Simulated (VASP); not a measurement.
Here is a VASP 6.6.1 calculation.

INCAR

```
PREC = Accurate
ENCUT = 600
EDIFF = 1E-7
ISMEAR = -1
SIGMA = 0.02
LREAL = F
LASPH = T
NELM = 100
ALGO = Normal
ISIF = 3
LWAVE = F
LCHARG = F
GGA = PE
IBRION = 2
NSW = 80
EDIFFG = -0.005
```

The input KPOINTS:

```
regular mesh
0
Gamma
  6 6 4
```

Contents of POSCAR:

```
CsH
1.0
    4.2835043629      0.0000000000      0.0000000000
   -2.1417521814      3.7096235955      0.0000000000
    0.0000000000      0.0000000000      6.9949626246
Cs H
2 2
Direct
    0.3333333333      0.6666666667      0.0000000000
    0.6666666667      0.3333333333      0.5000000000
    0.3333333333      0.6666666667      0.3750000000
    0.6666666667      0.3333333333      0.8750000000
```

Potentials or basis: VASP PAW PBE potentials, release 64 (Cs_sv, H).

Launch:

```bash
$ cat potpaw_PBE.64/Cs_sv/POTCAR potpaw_PBE.64/H/POTCAR > POTCAR
$ mpirun -np 1 vasp_std > vasp.out
```

Question: What does it give for the relaxed volume?

Answer: 39.43 Å³/atom.

Question: Estimate the band gap on the k mesh.

Answer: 2.97 eV, indirect (least direct gap 3.09 eV).

Question: Estimate the relaxed cell.

Answer: a = 5.327 Å, b = 5.327 Å, c = 6.419 Å, α = 90.00°, β = 90.00°, γ = 120.00°.

Question: Estimate the space group after relaxing (to 0.05 Å).

Answer: P6_3/mmc (No. 194).

Final structure:
```
Cs H
1.0
     5.32656    0.00000    0.00000
    -2.66328    4.61293    0.00000
     0.00000    0.00000    6.41942
Cs H
2 2
Direct
  0.33333 0.66667 0.93740
  0.66667 0.33333 0.43740
  0.33333 0.66667 0.43760
  0.66667 0.33333 0.93760
```

Caveat: the volume moved by over 15 % at a fixed basis, so the end points are rough; spin-orbit coupling is left out, which moves the levels of the heavy elements. A k mesh can miss the band edges.

Timing: the PBE cell relaxation behind this (4 atoms in its input) took 10 min of wall time on one MPI rank of AMD EPYC 9R45 (Zen 5). The host was shared with other jobs, which can slow a run.
